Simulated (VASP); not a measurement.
# TiH in VASP: notebook

TiH is run at these levels: LDA; tasks: single point.

Program: VASP 6.6.1. These are calculated values, not measurements. Logs are shortened: lines on timing, memory, paths and dates and some standing lists are left out, and cuts for length are marked.

## Step 1: The cell of the first run

Symmetry: P4_2/mmc, No. 131, tetragonal system. The conventional cell has a = 2.947 Å, b = 2.947 Å, c = 4.568 Å, α = 90.00°, β = 90.00°, γ = 90.00°. Within 2.5 Å of Ti (site symmetry mmm) lie 4 H at 1.86 Å. Within 2.5 Å of H (site symmetry -4m2) lie 4 Ti at 1.86 Å and 2 H at 2.28 Å.

## Step 2: Single point, LDA

The input, INCAR:

```
ALGO = Normal
EDIFF = 1E-6
ENCUT = 520
ISIF = 2
ISMEAR = -1
LASPH = True
LCHARG = True
LELF = True
LREAL = False
LVHAR = True
LWAVE = False
NBANDS = 21
NELM = 100
PREC = Accurate
SIGMA = 0.05
```

The input, KPOINTS:

```
k-points
0
Gamma
  8 8 5
```

The input, POSCAR:

```
TiH
1.0
    2.9474928546      0.0000000000      0.0000000000
    0.0000000000      2.9474928546      0.0000000000
    0.0000000000      0.0000000000      4.5681404800
Ti H
2 2
Direct
    0.5000000000      0.0000000000      0.5000000000
    0.0000000000      0.5000000000      0.0000000000
    0.0000000000      0.0000000000      0.2500000000
    0.0000000000      0.0000000000      0.7500000000
```

Potentials or basis: VASP PAW LDA potentials, release 64 (Ti_sv, H).

Command:

```
> cat potpaw_LDA.64/Ti_sv/POTCAR potpaw_LDA.64/H/POTCAR > POTCAR
> mpirun -np 1 vasp_std > vasp.out
```

OUTCAR:

```text
EDIFF = 1E-6
   ENCUT = 520
   ISIF = 2
   ISMEAR = -1
   LASPH = True
   LREAL = False
   NELM = 100
   PREC = Accurate

 ion  position               nearest neighbor table
   1  0.500  0.000  0.500-   3 1.86   4 1.86   3 1.86   4 1.86
   2  0.000  0.500  0.000-   3 1.86   4 1.86   3 1.86   4 1.86
   3  0.000  0.000  0.250-   1 1.86   2 1.86   2 1.86   1 1.86
   4  0.000  0.000  0.750-   1 1.86   2 1.86   2 1.86   1 1.86

  LATTYP: Found a simple tetragonal cell.
 ALAT       =     2.9474928546
 C/A-ratio  =     1.5498393738

  Lattice vectors:

 A1 = (   2.9474928546,   0.0000000000,   0.0000000000)
 A2 = (   0.0000000000,   2.9474928546,   0.0000000000)
 A3 = (   0.0000000000,   0.0000000000,   4.5681404800)

Analysis of symmetry for initial positions (statically):
=====================================================================
 Subroutine PRICEL returns:
 Original cell was already a primitive cell.

 Routine SETGRP: Setting up the symmetry group for a
 simple tetragonal supercell.

 Subroutine GETGRP returns: Found 16 space group operations
 (whereof  8 operations were pure point group operations)
 out of a pool of 16 trial point group operations.

The static configuration has the point symmetry D_2h.
 The point group associated with its full space group is D_4h.

Analysis of symmetry for dynamics (positions and initial velocities):
=====================================================================
 Subroutine PRICEL returns:
 Original cell was already a primitive cell.

 Routine SETGRP: Setting up the symmetry group for a
 simple tetragonal supercell.

 Subroutine GETGRP returns: Found 16 space group operations
 (whereof  8 operations were pure point group operations)
 out of a pool of 16 trial point group operations.

The dynamic configuration has the point symmetry D_2h.
 The point group associated with its full space group is D_4h.

 Subroutine INISYM returns: Found 16 space group operations
 (whereof  8 operations are pure point group operations),
 and found     1 'primitive' translations

----------------------------------------------------------------------------------------

                                     Primitive cell

  volume of cell :      39.6867

  direct lattice vectors                    reciprocal lattice vectors
     2.947492855  0.000000000  0.000000000     0.339271391  0.000000000  0.000000000
     0.000000000  2.947492855  0.000000000     0.000000000  0.339271391  0.000000000
     0.000000000  0.000000000  4.568140480     0.000000000  0.000000000  0.218907454

  length of vectors
     2.947492855  2.947492855  4.568140480     0.339271391  0.339271391  0.218907454

  position of ions in fractional coordinates (direct lattice)
     0.500000000  0.000000000  0.500000000
     0.000000000  0.500000000  0.000000000
     0.000000000  0.000000000  0.250000000
     0.000000000  0.000000000  0.750000000

  ion indices of the primitive-cell ions
   primitive index   ion index
                 1           1
                 2           2
                 3           3
                 4           4

----------------------------------------------------------------------------------------

 KPOINTS: k-points

Automatic generation of k-mesh.
 Grid dimensions read from file:
 generate k-points for:    8    8    5

 Generating k-lattice:

  Cartesian coordinates                     Fractional coordinates (reciprocal lattice)
     0.042408924  0.000000000  0.000000000     0.125000000  0.000000000  0.000000000
     0.000000000  0.042408924  0.000000000     0.000000000  0.125000000  0.000000000
     0.000000000  0.000000000  0.043781491     0.000000000  0.000000000  0.200000000

  Length of vectors
     0.042408924  0.042408924  0.043781491

  Shift w.r.t. Gamma in fractional coordinates (k-lattice)
     0.000000000  0.000000000  0.000000000

 Subroutine IBZKPT returns following result:
 ===========================================

 Found     45 irreducible k-points:

 Following reciprocal coordinates:
            Coordinates               Weight
  0.000000  0.000000  0.000000      1.000000
  0.125000  0.000000  0.000000      4.000000
  0.250000  0.000000  0.000000      4.000000
  0.375000  0.000000  0.000000      4.000000
  0.500000  0.000000  0.000000      2.000000
  0.125000  0.125000  0.000000      4.000000
[... 16 lines left out ...]
  0.375000  0.125000  0.200000     16.000000
  0.500000  0.125000  0.200000      8.000000
 [... further k-points ...]
   k-points           NKPTS =     45   k-points in BZ     NKDIM =     45   number of bands    NBANDS=     21
   number of dos      NEDOS =    301   number of ions     NIONS =      4
   total plane-waves  NPLWV =  20736
   dimension x,y,z NGX =    24 NGY =   24 NGZ =   36
   dimension x,y,z NGXF=    48 NGYF=   48 NGZF=   72
   ions per type =               2   2
   NGX,Y,Z   is equivalent  to a cutoff of  13.54, 13.54, 13.10 a.u.
   NGXF,Y,Z  is equivalent  to a cutoff of  27.07, 27.07, 26.20 a.u.
 SYSTEM =  unknown system
   PREC   = accura    normal or accurate (medium, high low for compatibility)
   ISTART =      0    job   : 0-new  1-cont  2-samecut
   ICHARG =      2    charge: 1-file 2-atom 10-const
   ISPIN  =      1    spin polarized calculation?
   LNONCOLLINEAR =      F non collinear calculations
   LSORBIT =      F    spin-orbit coupling
   LASPH  =      T    aspherical Exc in radial PAW
   ENCUT  =  520.0 eV  38.22 Ry    6.18 a.u.   5.48  5.48  8.49*2*pi/ulx,y,z
   NELM   =    100;   NELMIN=  2; NELMDL= -5     # of ELM steps
   EDIFF  = 0.1E-05   stopping-criterion for ELM
   LREAL  =      F    real-space projection
   EDIFFG = 0.1E-04   stopping-criterion for IOM
   NSW    =      0    number of steps for IOM
   IBRION =     -1    ionic relax: 0-MD 1-quasi-New 2-CG
   NFREE  =      0    steps in history (QN), initial steepest desc. (CG)
   ISIF   =      2    stress and relaxation
   ISYM   =      2    0-nonsym 1-usesym 2-fastsym
   POTIM  = 0.5000    time-step for ionic-motion
   TEBEG  =    0.0;   TEEND  =   0.0 temperature during run
   PSTRESS=    0.0 pullay stress
   NELECT =      26.0000    total number of electrons
   NUPDOWN=      -1.0000    fix difference up-down
   EMIN   =  10.00;   EMAX   =-10.00  energy-range for DOS
   EFERMI =   0.00;   METHOD = LEGACY
   ISMEAR =    -1;   SIGMA  =   0.05  broadening in eV -4-tet -1-fermi 0-gaus
   EFERMI_NEDOS =   21; number of points for ismear=-14 and -15
   IALGO  =     38    algorithm
   IMIX   =      4    mixing-type and parameters
     AMIX     =   0.40;   BMIX     =  1.00
     AMIX_MAG =   1.60;   BMIX_MAG =  1.00
  volume/ion in A,a.u.               =       9.92        66.95
  Fermi-wavevector in a.u.,A,eV,Ry     =   1.421841  2.686889 27.505961  2.021631
  Thomas-Fermi vector in A             =   2.542608
   LORBIT       =      0    0 simple, 1 ext, 2 COOP (PROOUT), +10 PAW based schemes
   GGA     = CA    functional components
   LHFCALC =     F    Hartree Fock is set to
   AEXX    =    0.0000 exact exchange contribution
   IVDW    =     0    specifies the selected vdW correction
   LEPSILON=     F    determine dielectric tensor
   LRPA    =     F    only Hartree local field effects (RPA)
 non-spin polarized calculation
  energy-cutoff  :      520.00
  volume of cell :       39.69
 maximum number of plane-waves:      1085
 NGX is ok and might be reduce to    24
   NGX = 11   NGY = 11   NGZ = 17

 number of electron      25.9999998 magnetization

 Free energy of the ion-electron system (eV)
  ---------------------------------------------------
  ext. energy  EPLUGINS =         0.00000000
  ---------------------------------------------------
  free energy    TOTEN  =       -25.80654080 eV

  energy without entropy =      -25.78774838  energy(sigma->0) =      -25.79714459

 E-fermi :   7.3300     XC(G=0): -11.7259

 val. band max:        7.3246124616   @ k =   0.5000   0.0000   0.4000
 cond. band min:       7.3381512571   @ k =   0.2500   0.2500   0.4000
 fundamental gap:      0.0135387955
 Fermi energy:         7.3299976134

 k-point     1 :       0.0000    0.0000    0.0000
  band No.  band energies     occupation
      1     -48.9066      2.00000
      2     -48.8183      2.00000
      3     -25.7569      2.00000
      4     -25.4080      2.00000
      5     -25.4080      2.00000
      6     -25.3003      2.00000
[... 13 lines left out ...]
     20      10.3908      0.00000
     21      15.0140      0.00000

 k-point     2 :       0.1250    0.0000    0.0000
  band No.  band energies     occupation
      1     -48.8977      2.00000
      2     -48.8160      2.00000
      3     -25.7332      2.00000
      4     -25.4596      2.00000
      5     -25.4004      2.00000
      6     -25.3110      2.00000
[... 13 lines left out ...]
     20      10.6362      0.00000
     21      14.9262      0.00000

 k-point     3 :       0.2500    0.0000    0.0000
  band No.  band energies     occupation
      1     -48.8746      2.00000
      2     -48.8119      2.00000
      3     -25.6685      2.00000
      4     -25.5841      2.00000
      5     -25.4246      2.00000
      6     -25.3810      2.00000
[... 13 lines left out ...]
     20      11.4945      0.00000
     21      13.5182      0.00000
[... 457 lines left out ...]
 k-point    23 :       0.3750    0.1250    0.2000
  band No.  band energies     occupation
      1     -48.8369      2.00000
      2     -48.8112      2.00000
      3     -25.7451      2.00000
      4     -25.6004      2.00000
      5     -25.4979      2.00000
      6     -25.4031      2.00000
[... 13 lines left out ...]
     20      11.5828      0.00000
     21      13.1063      0.00000

 k-point    24 :       0.5000    0.1250    0.2000
  band No.  band energies     occupation
      1     -48.8207      2.00000
      2     -48.8161      2.00000
      3     -25.7928      2.00000
      4     -25.6346      2.00000
      5     -25.4558      2.00000
      6     -25.4241      2.00000
[... 13 lines left out ...]
     20      11.0910      0.00000
     21      13.3996      0.00000

 [... further k-points ...]

------------------------ aborting loop because EDIFF is reached ----------------------------------------

  FORCE on cell =-STRESS in cart. coord.  units (eV):
  Direction    XX          YY          ZZ          XY          YZ          ZX
  --------------------------------------------------------------------------------------
  -------------------------------------------------------------------------------------
  Total       -1.7064505     -1.7064505     -1.4722733      0.0000000      0.0000000      0.0000000
  in kB      -68.8904955    -68.8904955    -59.4366138      0.0000000      0.0000000      0.0000000
  external PRESSURE =     -65.7392016 kB  Pullay stress =       0.0000000 kB

 VOLUME and BASIS-vectors are now :
 -----------------------------------------------------------------------------
  energy-cutoff  :      520.00
  volume of cell :       39.69
      direct lattice vectors                 reciprocal lattice vectors
     2.947492855  0.000000000  0.000000000     0.339271391  0.000000000  0.000000000
     0.000000000  2.947492855  0.000000000     0.000000000  0.339271391  0.000000000
     0.000000000  0.000000000  4.568140480     0.000000000  0.000000000  0.218907454

 POSITION                                       TOTAL-FORCE (eV/Angst)
 -----------------------------------------------------------------------------------
      1.47375      0.00000      2.28407         0.000000      0.000000      0.000000
      0.00000      1.47375      0.00000         0.000000      0.000000      0.000000
      0.00000      0.00000      1.14204         0.000000      0.000000     -0.000000
      0.00000      0.00000      3.42611         0.000000      0.000000      0.000000
 -----------------------------------------------------------------------------------
    total drift:                                0.000000      0.000000     -0.000000

  FREE ENERGIE OF THE ION-ELECTRON SYSTEM (eV)
  ---------------------------------------------------
  free  energy   TOTEN  =       -25.8065407958 eV

  energy  without entropy=      -25.7877483843  energy(sigma->0) =      -25.79714459
```

Run time: 14 s. Hardware: 1 thread of Intel Xeon 6975P-C (Granite Rapids), shared host; peak memory 0.15 GiB.

What came out:

* Free energy: -25.8065 eV
* Pressure: -6.6 GPa
* Band gap on the k mesh: zero (band 13 reaches 7.59 eV, above the bottom of band 14 at 7.19 eV)

## Step 3: Single point, LDA

The input, INCAR:

```
SYSTEM = TiH
PREC = Accurate
ENCUT = 520
EDIFF = 1E-7
ISMEAR = -1
SIGMA = 0.05
LREAL = .FALSE.
LASPH = .TRUE.
NELM = 100
ALGO = Normal
ISIF = 2
LWAVE = .FALSE.
LCHARG = .TRUE.
LELF = .TRUE.
LVHAR = .TRUE.
NBANDS = 21
```

The input, KPOINTS:

```
Automatic mesh
0
G
  8 8 5
  0 0 0
```

POSCAR is that of step 2.

Potentials or basis: VASP PAW LDA potentials, release 64 (Ti_sv, H).

Command:

```
> cat potpaw_LDA.64/Ti_sv/POTCAR potpaw_LDA.64/H/POTCAR > POTCAR
> mpirun -np 1 vasp_std > vasp.out
```

Wall time 13 s (1 thread of Intel Xeon 6975P-C (Granite Rapids), shared host); peak memory 0.15 GiB.

The run converged. Its results:

- Free energy: -25.8065 eV
- Pressure: -6.6 GPa
- Band gap on the k mesh: zero (band 13 reaches 7.59 eV, above the bottom of band 14 at 7.19 eV)

Stress tensor (GPa, compression positive):
```
-6.90  0.00  0.00
 0.00 -6.90  0.00
 0.00  0.00 -5.95
```

Levels at points of the mesh, in eV from the Fermi level:
```
           k point  band 10  band 11  band 12  band 13  band 14  band 15  band 16  band 17
(0.00, 0.00, 0.00)    -3.69    -2.68    -2.35     0.01     0.56     0.56     1.54     2.34
(0.50, 0.00, 0.00)    -5.11    -2.08    -0.70    -0.52    -0.14     1.31     1.47     1.64
(0.50, 0.50, 0.00)    -4.24    -2.54    -2.54    -1.45     2.55     2.85     2.85     2.89
```

## Step 4: Single point, LDA (shortest bond scaled by 1.05)

The input, INCAR:

```
SYSTEM = TiH
  PREC = Accurate
  ENCUT = 520
  EDIFF = 1E-6
  ISMEAR = -1
  SIGMA = 0.05
  LREAL = .False.
  LASPH = .True.
  NELM = 80
  ALGO = Normal
  ISIF = 2
  LWAVE = .False.
  LCHARG = .False.
  GGA = CA
  NBANDS = 21
```

The input, KPOINTS:

```
regular mesh
0
Gamma
  8 8 5
  0 0 0
```

The input, POSCAR:

```
TiH
1.0
    2.9474928546      0.0000000000      0.0000000000
    0.0000000000      2.9474928546      0.0000000000
    0.0000000000      0.0000000000      4.5681404800
Ti H
2 2
Direct
    0.5125000000      0.0000000000      0.5062500000
    0.0000000000      0.5000000000      0.0000000000
   -0.0125000000      0.0000000000      0.2437500000
    0.0000000000      0.0000000000      0.7500000000
```

Command:

```
> cat potpaw_LDA.64/Ti_sv/POTCAR potpaw_LDA.64/H/POTCAR > POTCAR
> mpirun -np 1 vasp_std > vasp.out
```

Run time: 26 s. Hardware: 1 thread of Intel Xeon 6975P-C (Granite Rapids), shared host; peak memory 0.19 GiB.

The run converged. Its results:

| Item | Value |
| --- | --- |
| Free energy | -25.7823 eV |
| Pressure | -6.4 GPa |
| Largest force | 0.604 eV/Å |
| Band gap on the k mesh | zero (band 13 reaches 7.59 eV, above the bottom of band 14 at 7.19 eV) |

Forces in eV/Å, atoms in the order of the input:
```
Ti  -0.535  0.000 -0.280
Ti   0.025  0.000 -0.048
H    0.317  0.000  0.235
H    0.194  0.000  0.093
```

Stress tensor (GPa, compression positive):
```
-7.19  0.00 -0.47
 0.00 -6.35  0.00
-0.47  0.00 -5.76
```

Levels at points of the mesh, in eV from the Fermi level:
```csv
k point,band 9,band 10,band 11,band 12,band 13,band 14,band 15,band 16,band 17,band 18
"(0.00, 0.00, 0.00)",-9.03,-3.71,-2.67,-2.35,0.01,0.55,0.57,1.54,2.34,2.98
"(0.50, 0.00, 0.00)",-6.75,-5.07,-2.08,-0.70,-0.53,-0.14,1.30,1.47,1.63,2.17
"(0.00, 0.50, 0.00)",-6.70,-5.14,-2.07,-0.70,-0.51,-0.14,1.30,1.47,1.65,2.17
"(0.50, 0.50, 0.00)",-6.08,-4.24,-2.54,-2.53,-1.45,2.55,2.79,2.85,2.96,2.99
```

Caveat: the cell differs from its parent crystal (shortest bond scaled by 1.05).

## Step 5: Single point, LDA (shortest bond scaled by 0.95)

The input, INCAR:

```
  ALGO = Normal
  EDIFF = 1E-6
  ENCUT = 520
  ISIF = 2
  ISMEAR = -1
  LASPH = T
  LCHARG = F
  LREAL = F
  LWAVE = F
  NBANDS = 21
  NELM = 80
  PREC = Accurate
  SIGMA = 0.05
```

The input, KPOINTS:

```
k-points
0
Gamma
  8 8 5
```

The input, POSCAR:

```
TiH
1.0
    2.9474928546      0.0000000000      0.0000000000
    0.0000000000      2.9474928546      0.0000000000
    0.0000000000      0.0000000000      4.5681404800
Ti H
2 2
Direct
    0.4875000000      0.0000000000      0.4937500000
    0.0000000000      0.5000000000      0.0000000000
    0.0125000000      0.0000000000      0.2562500000
    0.0000000000      0.0000000000      0.7500000000
```

Command:

```
> cat potpaw_LDA.64/Ti_sv/POTCAR potpaw_LDA.64/H/POTCAR > POTCAR
> mpirun -np 1 vasp_std > vasp.out
```

Run time: 26 s. Hardware: 1 thread of Intel Xeon 6975P-C (Granite Rapids), shared host; peak memory 0.19 GiB.

Results (log left out):

| Quantity | Value |
| --- | --- |
| Free energy | -25.7764 eV |
| Pressure | -6.4 GPa |
| Largest force | 0.763 eV/Å |
| Band gap on the k mesh | zero (band 13 reaches 7.59 eV, above the bottom of band 14 at 7.18 eV) |

Forces on the atoms (eV/Å):
```
Ti   0.666  0.000  0.373
Ti  -0.018  0.000  0.052
H   -0.501  0.000 -0.360
H   -0.147  0.000 -0.065
```

Stress tensor (GPa, compression positive):
```
-5.84  0.00  1.29
 0.00 -7.60  0.00
 1.29  0.00 -5.71
```

Levels at points of the mesh, in eV from the Fermi level:
| k point | band 9 | band 10 | band 11 | band 12 | band 13 | band 14 | band 15 | band 16 | band 17 | band 18 |
| --- | --- | --- | --- | --- | --- | --- | --- | --- | --- | --- |
| (0.00, 0.00, 0.00) | -9.03 | -3.71 | -2.67 | -2.35 | 0.01 | 0.56 | 0.56 | 1.54 | 2.34 | 2.98 |
| (0.50, 0.00, 0.00) | -6.70 | -5.13 | -2.07 | -0.71 | -0.52 | -0.12 | 1.30 | 1.46 | 1.64 | 2.19 |
| (0.00, 0.50, 0.00) | -6.75 | -5.08 | -2.08 | -0.70 | -0.52 | -0.15 | 1.30 | 1.48 | 1.64 | 2.16 |
| (0.50, 0.50, 0.00) | -6.08 | -4.23 | -2.54 | -2.53 | -1.45 | 2.55 | 2.79 | 2.86 | 2.96 | 2.99 |

Caveat: the cell differs from its parent crystal (shortest bond scaled by 0.95).

## Step 6: Single point, LDA (shortest bond scaled by 0.95)

The input, INCAR:

```
SYSTEM = TiH
  PREC = Accurate
  ENCUT = 520
  EDIFF = 1E-6
  ISMEAR = -1
  SIGMA = 0.05
  LREAL = .False.
  LASPH = .True.
  NELM = 80
  ALGO = Normal
  ISIF = 2
  LWAVE = .False.
  LCHARG = .False.
  GGA = CA
  NBANDS = 21
```

The input, KPOINTS:

```
regular mesh
0
Gamma
  8 8 5
  0 0 0
```

POSCAR is that of step 5.

Potentials or basis: VASP PAW LDA potentials, release 64 (Ti_sv, H).

Command:

```
> cat potpaw_LDA.64/Ti_sv/POTCAR potpaw_LDA.64/H/POTCAR > POTCAR
> mpirun -np 1 vasp_std > vasp.out
```

It took 28 s on 1 thread of Intel Xeon 6975P-C (Granite Rapids), shared host; peak memory 0.19 GiB.

The run converged. Its results:

* Free energy: -25.7764 eV
* Pressure: -6.4 GPa
* Largest force: 0.763 eV/Å
* Band gap on the k mesh: zero (band 13 reaches 7.59 eV, above the bottom of band 14 at 7.18 eV)

Forces on the atoms (eV/Å):
```
Ti   0.666  0.000  0.373
Ti  -0.018  0.000  0.052
H   -0.501  0.000 -0.360
H   -0.147  0.000 -0.065
```

Stress tensor (GPa, compression positive):
```
-5.84  0.00  1.29
 0.00 -7.60  0.00
 1.29  0.00 -5.71
```

Levels at points of the mesh, in eV from the Fermi level:
```
           k point  band 10  band 11  band 12  band 13  band 14  band 15  band 16  band 17
(0.00, 0.00, 0.00)    -3.71    -2.67    -2.35     0.01     0.56     0.56     1.54     2.34
(0.50, 0.00, 0.00)    -5.13    -2.07    -0.71    -0.52    -0.12     1.30     1.46     1.64
(0.00, 0.50, 0.00)    -5.08    -2.08    -0.70    -0.52    -0.15     1.30     1.48     1.64
(0.50, 0.50, 0.00)    -4.23    -2.54    -2.53    -1.45     2.55     2.79     2.86     2.96
```

Caveat: the cell differs from its parent crystal (shortest bond scaled by 0.95).
